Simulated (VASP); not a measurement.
A run of VASP 6.6.1 is set up as follows.

INCAR

```
PREC = Accurate
ENCUT = 520
EDIFF = 1E-6
ISMEAR = 0
SIGMA = 0.05
LREAL = F
LASPH = T
NELM = 60
ALGO = Normal
ISIF = 2
LWAVE = F
LCHARG = T
LELF = T
LVHAR = T
NBANDS = 11
```

KPOINTS

```
regular mesh
0
Gamma
  12 12 12
```

The input POSCAR:

```
C
1.0
    1.2280263465      0.7090013417      3.3470108394
   -1.2280263465      0.7090013417      3.3470108394
    0.0000000000     -1.4180026834      3.3470108394
C
2
Direct
    0.3151762201      0.1424339700      0.0792059181
    0.8360000000      0.8360000000      0.8360000000
```

Potentials or basis: VASP PAW LDA potentials, release 64 (C).

Command:

```console
$ cat potpaw_LDA.64/C/POTCAR > POTCAR
$ mpirun -np 1 vasp_std > vasp.out
```

Predict the pressure.

47.8 GPa.

What does it give for the largest force?

23.217 eV/Å.

Estimate the band gap on the k mesh.

zero (bands 4 and 5 overlap by 2.36 eV).

Forces in eV/Å, atoms in the order of the input:
```
C   -20.028 -11.740  -0.340
C    20.028  11.740   0.340
```

Caveat: the cell differs from its parent crystal (atom 1 (C) moved by (+0.300, +0.150) A along [1 1 0] and z); the stress differs along the axes, from -1 to 116 GPa; forces of over 1 eV/Å act on the atoms, so gaps and moduli don't describe the material at rest.

Run time: the LDA single point behind this (2 atoms in its input) took 1.8 min of wall time on one MPI rank of Intel Xeon 6975P-C (Granite Rapids). The host was shared, so the time is rough.
